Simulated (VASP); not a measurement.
Input of a VASP 6.6.1 run:

File INCAR:

```
SYSTEM = Si
ALGO = Normal
EDIFF = 1E-7
ENCUT = 520
GGA = PE
ISIF = 2
ISMEAR = 0
LASPH = .TRUE.
LCHARG = .TRUE.
LELF = .TRUE.
LREAL = Auto
LUSENCCL = .FALSE.
LVHAR = .TRUE.
LWAVE = .FALSE.
NBANDS = 138
NELECT = 210.0
NELM = 80
PREC = Accurate
SIGMA = 0.02
```

The input KPOINTS:

```
k-points
0
G
  2 2 2
  0 0 0
```

The input POSCAR:

```
Si
1.0
    8.2051406440      0.0000000000      8.2051406440
    8.2051406440      8.2051406440      0.0000000000
    0.0000000000      8.2051406440      8.2051406440
Si
53
Direct
    0.1781920096      0.1781922533      0.1781922533
    0.2493671454      0.5824907466      0.2493673891
    0.2498383134      0.9258858354      0.2498385572
    0.5824908076      0.2493675720      0.2493676938
    0.5823132360      0.5823133578      0.2493112658
    0.5820511442      0.9156501791      0.2506684028
    0.9258856526      0.2498384962      0.2498386181
    0.9156508494      0.5820510832      0.2506680981
    0.9177862790      0.9177861571      0.2501459255
    0.2493670235      0.2493671454      0.5824907466
    0.2493110220      0.5823134797      0.5823133578
    0.2506676716      0.9156513978      0.5820512661
    0.5823132969      0.2493112049      0.5823134188
    0.5827627103      0.5827628322      0.5827628322
    0.5831419238      0.9159937442      0.5831420457
    0.9156512759      0.2506677934      0.5820512661
    0.9159936832      0.5831419847      0.5831419847
    0.9166399244      0.9166400463      0.5832308924
    0.2498383134      0.2498384353      0.9258858354
    0.2506679153      0.5820512661      0.9156509103
    0.2501456817      0.9177862790      0.9177862790
    0.5820511442      0.2506684028      0.9156501791
    0.5831418628      0.5831419847      0.9159938051
    0.5832307705      0.9166399244      0.9166400463
    0.9177863399      0.2501458645      0.9177860961
    0.9166399854      0.5832308315      0.9166399854
    0.9167231040      0.9167231040      0.9167229821
    0.1645347178      0.5019835343      0.1645347178
    0.1674401524      0.8371671246      0.1674401524
    0.5019859718      0.1645339865      0.1645338646
    0.4992226432      0.4992230088      0.1660535826
    0.4996264144      0.8325329566      0.1670316280
    0.8371673684      0.1674400305      0.1674400305
    0.8325328957      0.4996267191      0.1670315671
    0.8350359607      0.8350358388      0.1660689998
    0.1645350834      0.1645350834      0.5019825593
    0.1660534608      0.4992226432      0.4992228869
    0.1670315062      0.8325330785      0.4996267801
    0.4992225822      0.1660535217      0.4992230697
    0.4993938164      0.4993939382      0.4993940601
    0.5001143403      0.8322101712      0.5001149496
    0.8325330176      0.1670315671      0.4996268410
    0.8322102321      0.5001145231      0.5001146450
    0.8332737727      0.8332737727      0.5003383462
    0.1674402134      0.1674402134      0.8371669418
    0.1670315062      0.4996266582      0.8325330785
    0.1660691826      0.8350357778      0.8350356560
    0.4996264144      0.1670316280      0.8325329566
    0.5001144012      0.5001148887      0.8322101103
    0.5003382243      0.8332737727      0.8332737727
    0.8350359607      0.1660691217      0.8350357169
    0.8332737118      0.5003382852      0.8332738336
    0.8333959522      0.8333960741      0.8333960741
```

Potentials or basis: VASP PAW PBE potentials, release 64 (Si).

Run with:

```sh
$ cat potpaw_PBE.64/Si/POTCAR > POTCAR
$ mpirun -np 1 vasp_std > vasp.out
```

Q: Predict the largest force.

A: 0.223 eV/Å.

Forces on the atoms (eV/Å):
```
Si  -0.129 -0.129 -0.129
Si   0.014  0.014  0.012
Si  -0.038 -0.038  0.015
Si   0.014  0.012  0.014
Si   0.012  0.005  0.005
Si  -0.001  0.000  0.005
Si  -0.038  0.015 -0.038
Si  -0.001  0.005  0.000
Si  -0.005 -0.001 -0.001
Si   0.012  0.014  0.014
Si   0.005  0.012  0.005
Si   0.000 -0.001  0.005
Si   0.005  0.005  0.012
Si  -0.001 -0.001 -0.001
Si   0.006  0.006 -0.001
Si   0.000  0.005 -0.001
Si   0.006 -0.001  0.006
Si  -0.001 -0.004 -0.004
Si   0.015 -0.038 -0.038
Si   0.005 -0.001  0.000
Si  -0.001 -0.005 -0.001
Si   0.005  0.000 -0.001
Si  -0.001  0.006  0.006
Si  -0.004 -0.001 -0.004
Si  -0.001 -0.001 -0.005
Si  -0.004 -0.004 -0.001
Si   0.002  0.002  0.002
Si   0.038  0.038  0.002
Si  -0.010 -0.010 -0.002
Si   0.038  0.002  0.038
Si   0.012  0.014  0.014
Si   0.006  0.003  0.002
Si  -0.010 -0.002 -0.010
Si   0.006  0.002  0.003
Si  -0.007 -0.006 -0.006
Si   0.002  0.038  0.038
Si   0.014  0.012  0.014
Si   0.003  0.006  0.002
Si   0.014  0.014  0.012
Si   0.006  0.006  0.006
Si   0.002  0.002  0.001
Si   0.003  0.002  0.006
Si   0.002  0.001  0.002
Si   0.007  0.000  0.000
Si  -0.002 -0.010 -0.010
Si   0.002  0.006  0.003
Si  -0.006 -0.007 -0.006
Si   0.002  0.003  0.006
Si   0.001  0.002  0.002
Si   0.000  0.007  0.000
Si  -0.006 -0.006 -0.007
Si   0.000  0.000  0.007
Si   0.005  0.005  0.005
```

Caveat: the cell carries a net charge on a neutralising background, which shifts energy and pressure.

Run time: the PBE single point behind this (53 atoms in its input) took 3 min (wall time) on one NVIDIA H100 GPU, with one MPI rank of Intel Xeon Platinum 8481C (Sapphire Rapids). The host and GPU were shared, so the time is rough.
